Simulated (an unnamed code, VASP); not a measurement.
**HgTe: VASP beside the unnamed code**

```
Hg Te
1.0
    -0.04714    3.24201    3.24201
     3.24201   -0.04714    3.24201
     3.24201    3.24201   -0.04714
Hg Te
1 1
Direct
  0.99831 0.99831 0.99831
  0.25169 0.25169 0.25169
```

Change from the starting cell: shear_111 strain -2.1%.

Alike in both runs: task single point; functional r2SCAN; k mesh 6 × 6 × 6; occupations fermi-dirac, width 0.02 eV; no spin polarisation.

|  | VASP | unnamed code |
| --- | --- | --- |
| version | VASP 6.6.1 | unnamed code |
| potentials or method | VASP PAW PBE potentials, release 64 (Hg, Te) | plane waves, PAW |
| plane-wave cutoff (eV) | 520 | 500 |
| valence electrons in the cell | 18 | 36 |

|  | VASP | unnamed code | unnamed code less VASP |
| --- | --- | --- | --- |
| pressure (GPa) | 0.9 | 0.9 | -0.06 |
| traceless stress, the component that is largest in VASP (GPa) | 0.26 | 0.26 | -0.001 |

VASP's potentials were made for PBE, not for r2SCAN. VASP's potentials hold 18 valence electrons a cell and the unnamed code's 36, so a difference there can come from the potentials and not from the codes.

Spin-orbit coupling is off throughout.
